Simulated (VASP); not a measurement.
# PtSe2 in VASP: a series of runs, part 2 of 2

VASP 6.6.1. The steps go on from the part before.

## Step 3: Single point, PBE+D3(BJ)

This run uses another cell than the first one.

INCAR

```
SYSTEM = PtSe2
PREC     = Accurate       ! precision mode
ENCUT    = 400            ! plane-wave cutoff, eV
EDIFF    = 1E-6           ! SCF threshold, eV
ISMEAR   = 0              ! smearing method
SIGMA    = 0.02           ! smearing width, eV
LREAL    = .False.        ! projectors in reciprocal space
LASPH    = .True.         ! aspherical terms in the spheres
NELM     = 120            ! most SCF steps
ALGO     = Normal         ! electronic algorithm
ISIF     = 2              ! what is computed and relaxed
LWAVE    = .False.        ! write WAVECAR
LCHARG   = .True.         ! write CHGCAR
LDIPOL   = .True.       
IDIPOL   = 3            
DIPOL    = 0.5 0.5 0.500
GGA      = PE             ! functional
IVDW     = 12             ! dispersion correction
LELF     = .True.         ! ELF
LVHAR    = .True.       
LVACPOTAV= .True.       
NBANDS   = 18             ! bands
GGA_COMPAT= .False.      
NELMDL   = -8
```

KPOINTS

```
Automatic mesh
0
Gamma
  9 9 1
  0 0 0
```

POSCAR

```
PtSe2
1.0
    3.6080000000      0.0000000000      0.0000000000
   -1.8040000000      3.1246196569      0.0000000000
    0.0000000000      0.0000000000     31.1212903780
Se Pt
2 1
Direct
    0.6666666667      0.3333333333      0.4552235790
    0.3333333333      0.6666666667      0.5447764210
    0.0000000000      0.0000000000      0.5000000000
```

Potentials or basis: VASP PAW PBE potentials, release 64 (Se, Pt).

Command:

```bash
$ cat potpaw_PBE.64/Se/POTCAR potpaw_PBE.64/Pt/POTCAR > POTCAR
$ mpirun -np 1 vasp_std > vasp.out
```

OUTCAR:

```text
SYSTEM = PtSe2
   PREC = Accurate
   ENCUT = 400
   EDIFF = 1E-6
   ISMEAR = 0
   LREAL = .False.
   LASPH = .True.
   NELM = 120
   ISIF = 2
   GGA = PE
   IVDW = 12
   NELMDL = -8
 IVDW          = 12

 ion  position               nearest neighbor table
   1  0.667  0.333  0.455-   3 2.51   3 2.51   3 2.51
   2  0.333  0.667  0.545-   3 2.51   3 2.51   3 2.51
   3  0.000  0.000  0.500-   1 2.51   2 2.51   1 2.51   2 2.51   1 2.51   2 2.51

  LATTYP: Found a hexagonal cell.
 ALAT       =     3.6080000000
 C/A-ratio  =     8.6256348054

  Lattice vectors:

 A1 = (   3.6080000000,   0.0000000000,   0.0000000000)
 A2 = (  -1.8040000000,   3.1246196569,   0.0000000000)
 A3 = (   0.0000000000,   0.0000000000,  31.1212903780)

Analysis of symmetry for initial positions (statically):
=====================================================================
 Subroutine PRICEL returns:
 Original cell was already a primitive cell.

 Routine SETGRP: Setting up the symmetry group for a
 hexagonal supercell.

 Subroutine GETGRP returns: Found 12 space group operations
 (whereof 12 operations were pure point group operations)
 out of a pool of 24 trial point group operations.

The static configuration has the point symmetry D_3d.

Analysis of symmetry for dynamics (positions and initial velocities):
=====================================================================
 Subroutine PRICEL returns:
 Original cell was already a primitive cell.

 Routine SETGRP: Setting up the symmetry group for a
 hexagonal supercell.

 Subroutine GETGRP returns: Found 12 space group operations
 (whereof 12 operations were pure point group operations)
 out of a pool of 24 trial point group operations.

The dynamic configuration has the point symmetry D_3d.

 Subroutine INISYM returns: Found 12 space group operations
 (whereof 12 operations are pure point group operations),
 and found     1 'primitive' translations

----------------------------------------------------------------------------------------

                                     Primitive cell

  volume of cell :     350.8498

  direct lattice vectors                    reciprocal lattice vectors
     3.608000000  0.000000000  0.000000000     0.277161863  0.160019476  0.000000000
    -1.804000000  3.124619657  0.000000000     0.000000000  0.320038952  0.000000000
     0.000000000  0.000000000 31.121290378     0.000000000  0.000000000  0.032132344

  length of vectors
     3.608000000  3.608000000 31.121290378     0.320038952  0.320038952  0.032132344

  position of ions in fractional coordinates (direct lattice)
     0.666666667  0.333333333  0.455223579
     0.333333333  0.666666667  0.544776421
     0.000000000  0.000000000  0.500000000

  ion indices of the primitive-cell ions
   primitive index   ion index
                 1           1
                 2           2
                 3           3

----------------------------------------------------------------------------------------

 KPOINTS: Automatic mesh

Automatic generation of k-mesh.
 Grid dimensions read from file:
 generate k-points for:    9    9    1

 Generating k-lattice:

[... 26 lines left out ...]
  0.444444  0.111111  0.000000      6.000000
  0.222222  0.222222  0.000000      6.000000
  0.333333  0.222222  0.000000     12.000000
  0.333333  0.333333  0.000000      2.000000
   k-points           NKPTS =     12   k-points in BZ     NKDIM =     12   number of bands    NBANDS=     18
   number of dos      NEDOS =    301   number of ions     NIONS =      3
   total plane-waves  NPLWV = 120960
   dimension x,y,z NGX =    24 NGY =   24 NGZ =  210
   dimension x,y,z NGXF=    48 NGYF=   48 NGZF=  420
   ions per type =               2   1
   NGX,Y,Z   is equivalent  to a cutoff of  11.06, 11.06, 11.22 a.u.
   NGXF,Y,Z  is equivalent  to a cutoff of  22.12, 22.12, 22.44 a.u.
 SYSTEM =  PtSe2
   PREC   = accura    normal or accurate (medium, high low for compatibility)
   ISTART =      0    job   : 0-new  1-cont  2-samecut
   ICHARG =      2    charge: 1-file 2-atom 10-const
   ISPIN  =      1    spin polarized calculation?
   LNONCOLLINEAR =      F non collinear calculations
   LSORBIT =      F    spin-orbit coupling
   LASPH  =      T    aspherical Exc in radial PAW
   ENCUT  =  400.0 eV  29.40 Ry    5.42 a.u.   5.88  5.88 50.75*2*pi/ulx,y,z
   NELM   =    120;   NELMIN=  2; NELMDL= -8     # of ELM steps
   EDIFF  = 0.1E-05   stopping-criterion for ELM
   LREAL  =      F    real-space projection
   EDIFFG = 0.1E-04   stopping-criterion for IOM
   NSW    =      0    number of steps for IOM
   IBRION =     -1    ionic relax: 0-MD 1-quasi-New 2-CG
   NFREE  =      0    steps in history (QN), initial steepest desc. (CG)
   ISIF   =      2    stress and relaxation
   ISYM   =      2    0-nonsym 1-usesym 2-fastsym
   POTIM  = 0.5000    time-step for ionic-motion
   TEBEG  =    0.0;   TEEND  =   0.0 temperature during run
   PSTRESS=    0.0 pullay stress
   NELECT =      22.0000    total number of electrons
   NUPDOWN=      -1.0000    fix difference up-down
   EMIN   =  10.00;   EMAX   =-10.00  energy-range for DOS
   EFERMI =   0.00;   METHOD = LEGACY
   ISMEAR =     0;   SIGMA  =   0.02  broadening in eV -4-tet -1-fermi 0-gaus
   EFERMI_NEDOS =   21; number of points for ismear=-14 and -15
   IALGO  =     38    algorithm
   IMIX   =      4    mixing-type and parameters
     AMIX     =   0.40;   BMIX     =  1.00
     AMIX_MAG =   1.60;   BMIX_MAG =  1.00
  volume/ion in A,a.u.               =     116.95       789.22
  Fermi-wavevector in a.u.,A,eV,Ry     =   0.650392  1.229063  5.755400  0.423010
  Thomas-Fermi vector in A             =   1.719656
   LORBIT       =      0    0 simple, 1 ext, 2 COOP (PROOUT), +10 PAW based schemes
   GGA     = PE    functional components
   LHFCALC =     F    Hartree Fock is set to
   AEXX    =    0.0000 exact exchange contribution
   IVDW    =    12    specifies the selected vdW correction
   LEPSILON=     F    determine dielectric tensor
   LRPA    =     F    only Hartree local field effects (RPA)
 non-spin polarized calculation
 Gauss-broadening in eV      SIGMA  =   0.02
  energy-cutoff  :      400.00
  volume of cell :      350.85
 maximum number of plane-waves:      6402
 NGX is ok and might be reduce to    24

 dipolmoment           0.000000      0.000000      0.000000 electrons x Angstroem

 number of electron      22.0000004 magnetization

 dipolmoment           0.000000      0.000000     -0.000000 electrons x Angstroem

 Free energy of the ion-electron system (eV)
  ---------------------------------------------------
  ext. energy  EPLUGINS =         0.00000000
  ---------------------------------------------------
  free energy    TOTEN  =       -14.19502847 eV

  energy without entropy =      -14.19502847  energy(sigma->0) =      -14.19502847

 E-fermi :  -3.3270     XC(G=0):  -2.2748

 val. band max:       -3.4693062266   @ k =   0.1111   0.0000   0.0000
 cond. band min:      -2.3165411984   @ k =   0.2222   0.2222   0.0000
 fundamental gap:      1.1527650282
 Fermi energy:        -3.3270031131

 k-point     1 :       0.0000    0.0000    0.0000
  band No.  band energies     occupation
      1     -17.8148      2.00000
      2     -16.1895      2.00000
      3      -9.1054      2.00000
      4      -8.6648      2.00000
      5      -8.6648      2.00000
      6      -6.5946      2.00000
[... 229 lines left out ...]
      5      -8.7042      2.00000
      6      -7.2516      2.00000
[... 10 lines left out ...]
     17       5.1760      0.00000
     18       5.7762      0.00000

------------------------ aborting loop because EDIFF is reached ----------------------------------------

 vacuum level on the upper side and lower side of the slab       (xc-potential included)        -0.144        -0.144

 Edisp (eV)   -0.93590

 E8    (eV) :    -0.4295

  FORCE on cell =-STRESS in cart. coord.  units (eV):
  Direction    XX          YY          ZZ          XY          YZ          ZX
  --------------------------------------------------------------------------------------
  -------------------------------------------------------------------------------------
  Total       1.52211     1.52211    -0.41885    -0.00000    -0.00000     0.00000
  in kB       6.95081     6.95081    -1.91273    -0.00000    -0.00000     0.00000
  external pressure =        4.00 kB  Pullay stress =        0.00 kB

 VOLUME and BASIS-vectors are now :
 -----------------------------------------------------------------------------
  energy-cutoff  :      400.00
  volume of cell :      350.85
      direct lattice vectors                 reciprocal lattice vectors
     3.608000000  0.000000000  0.000000000     0.277161863  0.160019476  0.000000000
    -1.804000000  3.124619657  0.000000000     0.000000000  0.320038952  0.000000000
     0.000000000  0.000000000 31.121290378     0.000000000  0.000000000  0.032132344

 POSITION                                       TOTAL-FORCE (eV/Angst)
 -----------------------------------------------------------------------------------
      1.80400      1.04154     14.16715        -0.000000      0.000000      0.140043
     -0.00000      2.08308     16.95415         0.000000      0.000000     -0.140043
      0.00000      0.00000     15.56065        -0.000000      0.000000      0.000000
 -----------------------------------------------------------------------------------
    total drift:                               -0.000000     -0.000000      0.000000

  FREE ENERGIE OF THE ION-ELECTRON SYSTEM (eV)
  ---------------------------------------------------
  free  energy   TOTEN  =       -15.1309250012 eV

  energy  without entropy=      -15.1309250012  energy(sigma->0) =      -15.13092500

 vacuum level on the upper side and lower side of the slab         1.916         1.916
```

It used 120 s of CPU time on 1 thread of Intel(R) Xeon(R) Processor (Emerald Rapids), with other jobs on the host.

What came out:

- Free energy: -15.1309 eV
- Largest force: 0.140 eV/Å
- Band gap on the k mesh: 1.15 eV (least direct gap 1.39 eV)
- Dispersion energy per atom: -0.312 eV
- Ionisation potential of the upper face: 5.39 eV

Forces in eV/Å, atoms in the order of the input:
```
Se   0.000  0.000  0.140
Se   0.000  0.000 -0.140
Pt   0.000  0.000  0.000
```

Levels at points of the mesh, in eV from the valence-band top:
```tsv
k point	band 8	band 9	band 10	band 11	band 12	band 13	band 14	band 15
(0.00, 0.00, 0.00)	-1.73	-1.13	0.00	0.00	2.83	2.83	4.32	4.98
```

Caveat: spin-orbit coupling is left out, which moves the levels of the heavy elements.

## Step 4: Single point, PBE+D3(BJ)

This run uses another cell than the first one.

INCAR

```
SYSTEM = PtSe2
  PREC = Accurate
  ENCUT = 400
  EDIFF = 1E-6
  ISMEAR = 0
  SIGMA = 0.02
  LREAL = .False.
  LASPH = .True.
  NELM = 120
  ALGO = Normal
  ISIF = 2
  LWAVE = .False.
  LCHARG = .True.
  LDIPOL = .True.
  IDIPOL = 3
  DIPOL = 0.5 0.5 0.500
  GGA = PE
  IVDW = 12
  LELF = .True.
  LVHAR = .True.
  LVACPOTAV = .True.
  NBANDS = 18
  GGA_COMPAT = .False.
  NELMDL = -8
```

KPOINTS is that of step 3.

POSCAR

```
PtSe2
1.0
    3.8060000000      0.0000000000      0.0000000000
   -1.9030000000      3.2960926868      0.0000000000
    0.0000000000      0.0000000000     31.1212903780
Se Pt
2 1
Direct
    0.6666666667      0.3333333333      0.4589187985
    0.3333333333      0.6666666667      0.5410812015
    0.0000000000      0.0000000000      0.5000000000
```

Potentials or basis: VASP PAW PBE potentials, release 64 (Se, Pt).

Command:

```bash
$ cat potpaw_PBE.64/Se/POTCAR potpaw_PBE.64/Pt/POTCAR > POTCAR
$ mpirun -np 1 vasp_std > vasp.out
```

OUTCAR:

```text
SYSTEM = PtSe2
   PREC = Accurate
   ENCUT = 400
   EDIFF = 1E-6
   ISMEAR = 0
   LREAL = .False.
   LASPH = .True.
   NELM = 120
   ISIF = 2
   GGA = PE
   IVDW = 12
   NELMDL = -8
 IVDW          = 12

 ion  position               nearest neighbor table
   1  0.667  0.333  0.459-   3 2.54   3 2.54   3 2.54
   2  0.333  0.667  0.541-   3 2.54   3 2.54   3 2.54
   3  0.000  0.000  0.500-   1 2.54   2 2.54   2 2.54   1 2.54   1 2.54   2 2.54

  LATTYP: Found a hexagonal cell.
 ALAT       =     3.8060000000
 C/A-ratio  =     8.1769023589

[... 441 lines left out ...]
  FORCE on cell =-STRESS in cart. coord.  units (eV):
  Direction    XX          YY          ZZ          XY          YZ          ZX
  --------------------------------------------------------------------------------------
  -------------------------------------------------------------------------------------
  Total      -2.03629    -2.03629    -0.26123    -0.00000     0.00000    -0.00000
  in kB      -8.35651    -8.35651    -1.07205    -0.00000     0.00000    -0.00000
  external pressure =       -5.93 kB  Pullay stress =        0.00 kB

 VOLUME and BASIS-vectors are now :
 -----------------------------------------------------------------------------
  energy-cutoff  :      400.00
  volume of cell :      390.41
      direct lattice vectors                 reciprocal lattice vectors
     3.806000000  0.000000000  0.000000000     0.262743037  0.151694763  0.000000000
    -1.903000000  3.296092687  0.000000000     0.000000000  0.303389527  0.000000000
     0.000000000  0.000000000 31.121290378     0.000000000  0.000000000  0.032132344

 POSITION                                       TOTAL-FORCE (eV/Angst)
 -----------------------------------------------------------------------------------
      1.90300      1.09870     14.28215        -0.000000      0.000000      0.091447
     -0.00000      2.19740     16.83915        -0.000000     -0.000000     -0.091447
      0.00000      0.00000     15.56065         0.000000      0.000000      0.000000
 -----------------------------------------------------------------------------------
    total drift:                               -0.000000      0.000000     -0.000000

  FREE ENERGIE OF THE ION-ELECTRON SYSTEM (eV)
  ---------------------------------------------------
  free  energy   TOTEN  =       -15.1335997802 eV

  energy  without entropy=      -15.1335997802  energy(sigma->0) =      -15.13359978

 vacuum level on the upper side and lower side of the slab         1.733         1.733
```

stdout:

```text
POSCAR found type information on POSCAR SePt
 POSCAR found :  2 types and       3 ions
 scaLAPACK will be used
 LDA part: xc-table for (Slater+PW92), standard interpolation
 POSCAR, INCAR and KPOINTS ok, starting setup
 FFT: planning ... GRIDC
 FFT: planning ... GRID_SOFT
 FFT: planning ... GRID
 WAVECAR not read
 entering main loop
```

Wall time 3.3 min (1 thread of Intel Xeon 8481C, shared host); peak memory 0.43 GiB.

What came out:

* Free energy: -15.1336 eV
* Largest force: 0.091 eV/Å
* Band gap on the k mesh: 1.33 eV (least direct gap 1.35 eV)
* Dispersion energy per atom: -0.285 eV
* Ionisation potential of the upper face: 5.75 eV

Forces on the atoms (eV/Å):
```
Se   0.000  0.000  0.091
Se   0.000  0.000 -0.091
Pt   0.000  0.000  0.000
```

Levels at points of the mesh, in eV from the valence-band top:
```tsv
k point	band 8	band 9	band 10	band 11	band 12	band 13	band 14	band 15
(0.00, 0.00, 0.00)	-1.10	-0.47	-0.09	-0.09	2.86	2.86	4.46	5.26
```

Caveat: spin-orbit coupling is left out, which moves the levels of the heavy elements.

## Step 5: Single point, PBE+D3(BJ)

This run uses another cell than the first one.

INCAR

```
SYSTEM = PtSe2
  ALGO = Normal
  DIPOL = 0.5 0.5 0.500
  EDIFF = 1E-6
  ENCUT = 400
  GGA = PE
  GGA_COMPAT = .False.
  IDIPOL = 3
  ISIF = 2
  ISMEAR = 0
  IVDW = 12
  LASPH = .True.
  LCHARG = .True.
  LDIPOL = .True.
  LELF = .True.
  LREAL = .False.
  LVACPOTAV = .True.
  LVHAR = .True.
  LWAVE = .False.
  NBANDS = 18
  NELM = 120
  NELMDL = -8
  PREC = Accurate
  SIGMA = 0.02
```

KPOINTS

```
k-points
0
Gamma
  9 9 1
  0 0 0
```

POSCAR

```
PtSe2
1.0
    3.5590000000      0.0000000000      0.0000000000
   -1.7795000000      3.0821844121      0.0000000000
    0.0000000000      0.0000000000     31.1212903780
Se Pt
2 1
Direct
    0.6666666667      0.3333333333      0.4596578424
    0.3333333333      0.6666666667      0.5403421576
    0.0000000000      0.0000000000      0.5000000000
```

Command:

```bash
$ cat potpaw_PBE.64/Se/POTCAR potpaw_PBE.64/Pt/POTCAR > POTCAR
$ mpirun -np 1 vasp_std > vasp.out
```

Wall time 2 min (1 thread of Intel Xeon (Emerald Rapids), shared host); peak memory 0.36 GiB.

Results (log left out):

| Item | Value |
| --- | --- |
| Free energy | -14.7292 eV |
| Largest force | 2.288 eV/Å |
| Band gap on the k mesh | 1.53 eV (least direct gap 1.81 eV) |
| Dispersion energy per atom | -0.328 eV |
| Ionisation potential of the upper face | 5.58 eV |

Forces on the atoms (eV/Å):
```
Se   0.000  0.000 -2.288
Se   0.000  0.000  2.288
Pt   0.000  0.000  0.000
```

Levels at points of the mesh, in eV from the valence-band top:
| k point | band 7 | band 8 | band 9 | band 10 | band 11 | band 12 | band 13 | band 14 | band 15 | band 16 |
| --- | --- | --- | --- | --- | --- | --- | --- | --- | --- | --- |
| (0.00, 0.00, 0.00) | -3.54 | -1.37 | -0.87 | 0.00 | 0.00 | 3.54 | 3.54 | 4.72 | 4.97 | 5.61 |

Caveat: spin-orbit coupling is left out, which moves the levels of the heavy elements.

## Step 6: The runs side by side

| cell | gap on the mesh (eV) | largest force (eV/Å) |
| --- | --- | --- |
| a = 3.855, b = 3.855, c = 31.121 Å, angles 90.0, 90.0, 120.0°, 3 atoms, atomic positions A | 1.23 | 0.12 |
| a = 3.608, b = 3.608, c = 31.121 Å, angles 90.0, 90.0, 120.0°, 3 atoms, atomic positions B | 1.15 | 0.14 |
| a = 3.806, b = 3.806, c = 31.121 Å, angles 90.0, 90.0, 120.0°, 3 atoms, atomic positions C | 1.33 | 0.09 |
| a = 3.559, b = 3.559, c = 31.121 Å, angles 90.0, 90.0, 120.0°, 3 atoms, atomic positions A | 1.53 | 2.29 |

Alike in all rows: task single point; level PBE+D3(BJ); potentials or basis VASP PAW PBE potentials, release 64 (Se, Pt); no spin polarisation; k mesh 9 × 9 × 1; cutoff (eV) 400; smearing gaussian 0.02 eV.

Caveats: spin-orbit coupling is left out, which moves the levels of the heavy elements.

Total energies depend on the potentials used, so only differences within one code and one set of settings carry meaning.
